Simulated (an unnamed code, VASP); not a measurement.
Ag in VASP and in the unnamed code

POSCAR

```
Ag
1.0
    2.9685570532      0.0000000000      0.0000000000
   -1.4842785266      2.5708458207      0.0000000000
    0.0000000000      0.0000000000      4.8530335443
Ag
2
Direct
    0.6666666667      0.3333333333      0.7500000000
    0.3333333333      0.6666666667      0.2500000000
```

INCAR.step1

```
PREC = Accurate
ENCUT = 520
EDIFF = 1E-5
ISMEAR = -1
SIGMA = 0.05
LREAL = False
LASPH = True
NELM = 80
ALGO = Normal
ISIF = 2
LWAVE = True
LCHARG = False
NBANDS = 18
GGA = PE
```

Contents of INCAR.step2:

```
PREC = Accurate
ENCUT = 520
EDIFF = 1E-6
ISMEAR = -1
SIGMA = 0.05
LREAL = False
LASPH = True
NELM = 80
ALGO = Normal
ISIF = 2
LWAVE = False
LCHARG = False
GGA = PE
LHFCALC = True
HFSCREEN = 0.2079
PRECFOCK = Normal
NBANDS = 18
ISTART = 1
```

File KPOINTS:

```
regular mesh
0
Gamma
  6 6 4
```

input

```
crystal:
  lattice:
    - [2.9685570532, 0.0, 0.0]
    - [-1.4842785266, 2.5708458207, 0.0]
    - [0.0, 0.0, 4.8530335443]
  atoms:
    - { symbol: Ag, position: [0.6666666667, 0.3333333333, 0.75] }
    - { symbol: Ag, position: [0.3333333333, 0.6666666667, 0.25] }
hamiltonian:
  xc: hse06
  pseudopotentials: { kind: paw }
kpoints:
  mp_grid: { grid: [6, 6, 4] }
scf:
  occupations: { method: fermi_dirac, width: 0.05 }
output:
  forces: true
  stress: true
  eigenvalues: true
```

Alike in both runs: task single point; functional HSE06; k mesh 6 × 6 × 4; occupations fermi-dirac, width 0.05 eV; no spin polarisation.

|  | VASP | unnamed code |
| --- | --- | --- |
| version | VASP 6.6.1 | unnamed code |
| potentials or method | VASP PAW PBE potentials, release 64 (Ag) | unnamed-code PAW |
| plane-wave cutoff (eV) | 520 | 420 |
| valence electrons in the cell | 22 | 38 |

|  | VASP | unnamed code | unnamed code less VASP |
| --- | --- | --- | --- |
| gap on the k mesh at the Fermi level (eV) | none | none | - |
| pressure (GPa) | -2.5 | -2.6 | -0.03 |
| traceless stress, the component that is largest in VASP (GPa) | -2.35 | -2.32 | +0.034 |

A gap of «none» marks a metal or a gap that the smearing closes. VASP's potentials hold 22 valence electrons a cell and the unnamed code's 38, so a difference there can come from the potentials and not from the codes.

The k mesh is coarse, so the values compare programs but aren't converged.

Cost of the runs:

|  | VASP | unnamed code |
| --- | --- | --- |
| wall time | not given | 7.8 s |
| run on | 1 core | 2 threads |
| processor | AMD EPYC 7R13 | AMD EPYC 7R13 (Zen 3) |
| GPUs | none | 1 NVIDIA H100 GPU |
| launch command | `mpirun -np 1 vasp_std > vasp.out` | not recorded |

Each time is that of a single run on a host shared with other jobs, which can slow it. A time includes anything else that the run computed. The unnamed code was a development build.
